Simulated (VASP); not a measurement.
# Ir (Fm-3m) in VASP: single point with PBE

Aim: the single point of Ir with PBE.

All numbers are computed with VASP 6.6.1; they aren't measurements. Logs are shortened: lines on timing, memory, paths and dates and some standing lists are left out, and cuts for length are marked.

## Step 1: The cell of the first run

It takes space group Fm-3m (No. 225, cubic). Conventional cell: a = 3.871 Å, b = 3.871 Å, c = 3.871 Å, α = 90.00°, β = 90.00°, γ = 90.00°. Within 3.6 Å of Ir (site symmetry m-3m) lie 12 Ir at 2.74 Å.

## Step 2: Single point, PBE, non-collinear spin, zero start, spin-orbit coupling

Input file INCAR:

```
SYSTEM = Ir
ALGO = Normal
EDIFF = 1E-6
ENCUT = 500
GGA = PE
GGA_COMPAT = .FALSE.
ISIF = 2
ISMEAR = 0
LASPH = .TRUE.
LCHARG = .TRUE.
LMAXMIX = 4
LNONCOLLINEAR = .TRUE.
LORBIT = 11
LORBMOM = .TRUE.
LREAL = .FALSE.
LSORBIT = .TRUE.
LVHAR = .TRUE.
LWAVE = .FALSE.
MAGMOM = 0 0 0
NBANDS = 20
NELM = 200
PREC = Accurate
SIGMA = 0.1
```

Input file KPOINTS:

```
k-points
0
G
  18 18 18
  0 0 0
```

Input file POSCAR:

```
Ir
1.0
    0.0000000000      1.9353304713      1.9353304713
    1.9353304713      0.0000000000      1.9353304713
    1.9353304713      1.9353304713      0.0000000000
Ir
1
Direct
    0.0000000000      0.0000000000      0.0000000000
```

Potentials or basis: VASP PAW PBE potentials, release 64 (Ir).

Launch:

```sh
$ cat potpaw_PBE.64/Ir/POTCAR > POTCAR
$ mpirun -np 1 vasp_ncl > vasp.out
```

OUTCAR:

```text
SYSTEM = Ir
   EDIFF = 1E-6
   ENCUT = 500
   GGA = PE
   ISIF = 2
   ISMEAR = 0
   LASPH = .TRUE.
   LNONCOLLINEAR = .TRUE.
   LORBIT = 11
   LREAL = .FALSE.
   LSORBIT = .TRUE.
   NELM = 200
   PREC = Accurate

 ion  position               nearest neighbor table
   1  0.000  0.000  0.000-

  LATTYP: Found a face centered cubic cell.
 ALAT       =     3.8706609426

  Lattice vectors:

 A1 = (   0.0000000000,   1.9353304713,   1.9353304713)
 A2 = (   1.9353304713,   0.0000000000,   1.9353304713)
 A3 = (   1.9353304713,   1.9353304713,   0.0000000000)

Analysis of symmetry for initial positions (statically):
=====================================================================
 Subroutine PRICEL returns:
 Original cell was already a primitive cell.

 Routine SETGRP: Setting up the symmetry group for a
 face centered cubic supercell.

 Subroutine GETGRP returns: Found 48 space group operations
 (whereof 48 operations were pure point group operations)
 out of a pool of 48 trial point group operations.

The static configuration has the point symmetry O_h .

Analysis of symmetry for dynamics (positions and initial velocities):
=====================================================================
 Subroutine PRICEL returns:
 Original cell was already a primitive cell.

 Routine SETGRP: Setting up the symmetry group for a
 face centered cubic supercell.

 Subroutine GETGRP returns: Found 48 space group operations
 (whereof 48 operations were pure point group operations)
 out of a pool of 48 trial point group operations.

The dynamic configuration has the point symmetry O_h .

Analysis of structural, dynamic, and magnetic symmetry:
=====================================================================
 Subroutine PRICEL returns:
 Original cell was already a primitive cell.

 Routine SETGRP: Setting up the symmetry group for a
 face centered cubic supercell.

 Subroutine GETGRP returns: Found 48 space group operations
 (whereof 48 operations were pure point group operations)
 out of a pool of 48 trial point group operations.

The overall configuration has the point symmetry O_h .

 Subroutine INISYM returns: Found 48 space group operations
 (whereof 48 operations are pure point group operations),
 and found     1 'primitive' translations

[... 146 lines left out ...]
 cond. band min:      10.0877633328   @ k =   0.2778   0.2778   0.0000
 fundamental gap:      0.0199726081
 Fermi energy:        10.0684007940

 k-point     1 :       0.0000    0.0000    0.0000
  band No.  band energies     occupation
      1      -0.8675      1.00000
      2      -0.8675      1.00000
      3       5.8866      1.00000
      4       5.8866      1.00000
      5       5.8866      1.00000
      6       5.8866      1.00000
[... 541 lines left out ...]
     19      33.0656      0.00000
     20      33.0656      0.00000

 [... further k-points ...]

------------------------ aborting loop because EDIFF is reached ----------------------------------------

  FORCE on cell =-STRESS in cart. coord.  units (eV):
  Direction    XX          YY          ZZ          XY          YZ          ZX
  --------------------------------------------------------------------------------------
  -------------------------------------------------------------------------------------
  Total        0.1441899      0.1441899      0.1441899      0.0000000      0.0000000      0.0000000
  in kB       15.9349247     15.9349247     15.9349247      0.0000000      0.0000000      0.0000000
  external PRESSURE =      15.9349247 kB  Pullay stress =       0.0000000 kB

 VOLUME and BASIS-vectors are now :
 -----------------------------------------------------------------------------
  energy-cutoff  :      500.00
  volume of cell :       14.50
      direct lattice vectors                 reciprocal lattice vectors
     0.000000000  1.935330471  1.935330471    -0.258353810  0.258353810  0.258353810
     1.935330471  0.000000000  1.935330471     0.258353810 -0.258353810  0.258353810
     1.935330471  1.935330471  0.000000000     0.258353810  0.258353810 -0.258353810

 POSITION                                       TOTAL-FORCE (eV/Angst)
 -----------------------------------------------------------------------------------
      0.00000      0.00000      0.00000         0.000000      0.000000      0.000000
 -----------------------------------------------------------------------------------
    total drift:                                0.000000     -0.000000      0.000000

  FREE ENERGIE OF THE ION-ELECTRON SYSTEM (eV)
  ---------------------------------------------------
  free  energy   TOTEN  =        -9.2400206801 eV

  energy  without entropy=       -9.2342464876  energy(sigma->0) =       -9.23713358

 orbital moment (x)

 # of ion     p       d       tot
 ----------------------------------------
  1         0.000  -0.000  -0.000
 ----------------------------------------
            0.000  -0.000  -0.000

 orbital moment (y)

 # of ion     p       d       tot
 ----------------------------------------
  1         0.000   0.000   0.000
 ----------------------------------------
            0.000   0.000   0.000

 orbital moment (z)

 # of ion     p       d       tot
 ----------------------------------------
  1         0.000   0.000   0.000
 ----------------------------------------
            0.000   0.000   0.000

 Spin-Orbit-Coupling matrix elements

 Ion:    1  E_soc:     -0.7774274
 l=   1
     0.0000000    -0.0377220    -0.0377220
    -0.0377220     0.0000000    -0.0377220
    -0.0377220    -0.0377220     0.0000000
 l=   2
     0.0000000    -0.0158899     0.0000000    -0.0158899    -0.0759593
    -0.0158899     0.0000000    -0.0569695    -0.0158899    -0.0189898
     0.0000000    -0.0569695     0.0000000    -0.0569695     0.0000000
    -0.0158899    -0.0158899    -0.0569695     0.0000000    -0.0189898
    -0.0759593    -0.0189898     0.0000000    -0.0189898     0.0000000
 l=   3
     0.0000000     0.0000000     0.0000000     0.0000000     0.0000000     0.0000000     0.0000000
     0.0000000     0.0000000     0.0000000     0.0000000     0.0000000     0.0000000     0.0000000
     0.0000000     0.0000000     0.0000000     0.0000000     0.0000000     0.0000000     0.0000000
     0.0000000     0.0000000     0.0000000     0.0000000     0.0000000     0.0000000     0.0000000
     0.0000000     0.0000000     0.0000000     0.0000000     0.0000000     0.0000000     0.0000000
     0.0000000     0.0000000     0.0000000     0.0000000     0.0000000     0.0000000     0.0000000
     0.0000000     0.0000000     0.0000000     0.0000000     0.0000000     0.0000000     0.0000000

 total charge

# of ion       s       p       d       tot
------------------------------------------
    1        0.660   0.721   6.939   8.321

 magnetization (x)

# of ion       s       p       d       tot
------------------------------------------
    1       -0.000   0.000   0.000   0.000

 magnetization (y)

# of ion       s       p       d       tot
------------------------------------------
    1        0.000   0.000   0.000   0.000

 magnetization (z)

# of ion       s       p       d       tot
------------------------------------------
    1       -0.000   0.000   0.000   0.000
```

It took 2 min on 1 thread of Intel Xeon (Emerald Rapids), shared host; peak memory 0.22 GiB.

What came out:

* Free energy: -9.2400 eV
* Pressure: 1.6 GPa
* Net moment: 0.00 μB per cell
* Valence electrons inside the program's atomic spheres: Ir 8.32

Moments on the atoms (μB; x, y, z):
```
Ir  0.00 0.00 0.00
```
